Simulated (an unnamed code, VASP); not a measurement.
# One calculation of BN, two programs

```xyz
2
Lattice="2.5050 0.0000 0.0000 -1.2525 2.1694 0.0000 0.0000 0.0000 28.0000" Properties=species:S:1:pos:R:3 pbc="T T T"
B     0.0000    1.4463   14.0000
N     1.2525    0.7231   14.0000
```

Alike in both runs: task single point; functional r2SCAN; k mesh 12 × 12 × 1; occupations gaussian, width 0.02 eV; no spin polarisation.

|  | VASP | unnamed code |
| --- | --- | --- |
| version | VASP 6.6.1 | unnamed code |
| potentials or method | VASP PAW PBE potentials, release 64 (B, N), cutoff 580 eV | scalar-relativistic, plane waves, PAW |
| valence electrons in the cell | 8 | 8 |

```tsv
	VASP	unnamed code	unnamed code less VASP
gap on the k mesh at the Fermi level (eV)	5.27	5.27	+0.006
least direct gap on the mesh (eV)	5.42	5.36	-0.062
```

VASP's potentials were made for PBE, not for r2SCAN. With one functional, cell and mesh, what is left measures potentials, basis and numerics.

Cost of the runs:

- unnamed code: 2.3 s of wall time on 4 threads of an Arm Neoverse V1, started by `dft run input.yaml --threads 4 --pin off --max-ram 12288MiB --backend cpu --events-out ev --progress --plain --runs-dir out`.

Each run was timed once on a shared host, so it is rough. A time includes anything else that the run computed. The unnamed code was a development build.
